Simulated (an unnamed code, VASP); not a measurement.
**AlGa3N4 in VASP and in the unnamed code**

The input INCAR:

```
ALGO     = Normal         # electronic algorithm
EDIFF    = 1E-6           # SCF threshold, eV
EDIFFG   = -0.01          # ionic threshold
ENCUT    = 520            # plane-wave cutoff, eV
GGA      = PS             # functional
IBRION   = 2              # ionic algorithm
ISIF     = 2              # what is computed and relaxed
ISMEAR   = 0              # smearing method
LASPH    = True           # aspherical terms in the spheres
LCHARG   = False          # write CHGCAR
LREAL    = False          # projectors in reciprocal space
LWAVE    = False          # write WAVECAR
NELM     = 60             # most SCF steps
NSW      = 50             # ionic steps
PREC     = Accurate       # precision mode
SIGMA    = 0.02           # smearing width, eV
```

Contents of KPOINTS:

```
k-points
0
Gamma
  6 6 6
```

File POSCAR:

```
AlGa3N4
1.0
    4.5552507073      0.0000000000      0.0000000000
    0.0000000000      4.5552507073      0.0000000000
    0.0000000000      0.0000000000      4.5552507073
Al Ga N
1 3 4
Direct
    0.0000000000      0.0000000000      0.0000000000
    0.5000000000      0.5000000000      0.0000000000
    0.5000000000      0.0000000000      0.5000000000
    0.0000000000      0.5000000000      0.5000000000
    0.7550309220      0.7550309220      0.2449690780
    0.7550309220      0.2449690780      0.7550309220
    0.2449690780      0.7550309220      0.7550309220
    0.2449690780      0.2449690780      0.2449690780
```

Input for the unnamed code:

```yaml
crystal:
  lattice:
    - [4.5552507073, 0.0, 0.0]
    - [0.0, 4.5552507073, 0.0]
    - [0.0, 0.0, 4.5552507073]
  atoms:
    - { symbol: Al, position: [0.0, 0.0, 0.0] }
    - { symbol: Ga, position: [0.5, 0.5, 0.0] }
    - { symbol: Ga, position: [0.5, 0.0, 0.5] }
    - { symbol: Ga, position: [0.0, 0.5, 0.5] }
    - { symbol: "N", position: [0.755030922, 0.755030922, 0.244969078] }
    - { symbol: "N", position: [0.755030922, 0.244969078, 0.755030922] }
    - { symbol: "N", position: [0.244969078, 0.755030922, 0.755030922] }
    - { symbol: "N", position: [0.244969078, 0.244969078, 0.244969078] }
basis:
  ecutwfc: 420
kpoints:
  mp_grid: { grid: [6, 6, 6] }
hamiltonian:
  xc: pbesol
scf:
  occupations: { method: gaussian, width: 0.02 }
output:
  forces: true
  stress: true
  eigenvalues: true
relax:
  adjacent_minimum: "off"
  f_tol: 0.01
  max_steps: 30
```

Alike in both runs: task relaxation of the atoms; functional PBEsol; k mesh 6 × 6 × 6; occupations gaussian, width 0.02 eV; no spin polarisation.

|  | VASP | unnamed code |
| --- | --- | --- |
| version | VASP 6.6.1 | unnamed code |
| potentials or method | VASP PAW PBE potentials, release 64 (Al, Ga_d, N) | scalar-relativistic, plane waves, PAW |
| plane-wave cutoff (eV) | 520 | 420 |
| valence electrons in the cell | 62 | 62 |

```csv
,VASP,unnamed code,unnamed code less VASP
"gap on the k mesh at the Fermi level, each at its own relaxed structure (eV)",1.91,1.89,-0.016
```

VASP's potentials were made for PBE, not for PBEsol. The unnamed code's warnings: stress scf threshold loose.

Noted on VASP's run: the relaxation stopped at its first step, so nothing moved.

How long it took:

|  | VASP | unnamed code |
| --- | --- | --- |
| wall time | not given | 2.6 s |
| run on | 1 core | 2 threads |
| processor | AMD EPYC 7R13 | Intel Xeon 6975P-C (Granite Rapids) |
| launch command | `mpirun -np 1 vasp_std > vasp.out` | `dft run input.yaml --threads 2 --pin off --max-ram 5120MiB --backend cpu --events-out ev --progress --plain --runs-dir out` |

Each time is that of a single run on a host shared with other jobs, which can slow it. The unnamed code's time covers its whole relaxation, of 2 steps. The unnamed code was a development build.
